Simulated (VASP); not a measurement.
Write the native input for VASP 6.6.1 that does the following.

```
Task                   : single point
Functional             : r2SCAN
Potentials or basis    : VASP PAW PBE potentials, release 64 (Hg, Li_sv)
Cutoff                 : 830 eV
k mesh                 : 5 × 5 × 5
Occupations            : fermi-dirac, width 0.1 eV
Spin                   : no spin polarisation
Dipole correction      : no
Further INCAR settings : ALGO = Normal; EDIFF = 1e-06; NBANDS = 16
```

Li2Hg:

```
CELL_PARAMETERS angstrom
0.00000 3.07400 3.07400
3.07400 0.00000 3.07400
3.07400 3.07400 0.00000
ATOMIC_POSITIONS crystal
Hg 0.00000 0.00000 0.00000
Li 0.25000 0.25000 0.25000
Li 0.75000 0.75000 0.75000
```

The input as run:

POSCAR

```
Li2Hg
1.0
    0.0000000000      3.0740010000      3.0740010000
    3.0740010000      0.0000000000      3.0740010000
    3.0740010000      3.0740010000      0.0000000000
Hg Li
1 2
Direct
    0.0000000000      0.0000000000      0.0000000000
    0.2500000000      0.2500000000      0.2500000000
    0.7500000000      0.7500000000      0.7500000000
```

INCAR.step1

```
SYSTEM = Li2Hg
ALGO     = Normal         ! electronic algorithm
EDIFF    = 1E-5           ! SCF threshold, eV
ENCUT    = 830            ! plane-wave cutoff, eV
GGA      = PE             ! functional
GGA_COMPAT= .FALSE.      
ISMEAR   = -1             ! smearing method
LASPH    = .TRUE.         ! aspherical terms in the spheres
LCHARG   = .FALSE.        ! write CHGCAR
LREAL    = .FALSE.        ! projectors in reciprocal space
LWAVE    = .TRUE.         ! write WAVECAR
NBANDS   = 16             ! bands
NELM     = 120            ! most SCF steps
PREC     = Accurate       ! precision mode
SIGMA    = 0.1            ! smearing width, eV
```

INCAR.step2

```
SYSTEM = Li2Hg
ALGO     = Normal         ! electronic algorithm
EDIFF    = 1E-6           ! SCF threshold, eV
ENCUT    = 830            ! plane-wave cutoff, eV
GGA_COMPAT= .FALSE.      
ISIF     = 2              ! what is computed and relaxed
ISMEAR   = -1             ! smearing method
ISTART   = 1            
LASPH    = .TRUE.         ! aspherical terms in the spheres
LCHARG   = .FALSE.        ! write CHGCAR
LMIXTAU  = .TRUE.       
LREAL    = .FALSE.        ! projectors in reciprocal space
LWAVE    = .FALSE.        ! write WAVECAR
METAGGA  = R2SCAN         ! meta-GGA
NBANDS   = 16             ! bands
NELM     = 120            ! most SCF steps
PREC     = Accurate       ! precision mode
SIGMA    = 0.1            ! smearing width, eV
```

KPOINTS

```
k-points
0
G
  5 5 5
  0 0 0
```

Potentials or basis: VASP PAW PBE potentials, release 64 (Hg, Li_sv).

The run is started by

```console
$ cat potpaw_PBE.64/Hg/POTCAR potpaw_PBE.64/Li_sv/POTCAR > POTCAR
$ cp INCAR.step1 INCAR
$ mpirun -np 1 vasp_std > vasp.out
$ cp INCAR.step2 INCAR
$ mpirun -np 1 vasp_std > vasp.out
```

It gave:

The pressure is 2.9 GPa. The band gap on the k mesh is zero (bands 9 and 10 overlap by 5.41 eV).

Caveat: the PAW data sets were made with another functional, which shifts forces and pressure a little; spin-orbit coupling is left out, which moves the levels of the heavy elements.

It took 94 s on 1 thread of Intel(R) Xeon(R) Processor (Emerald Rapids), on a shared host, peak memory 0.29 GiB.
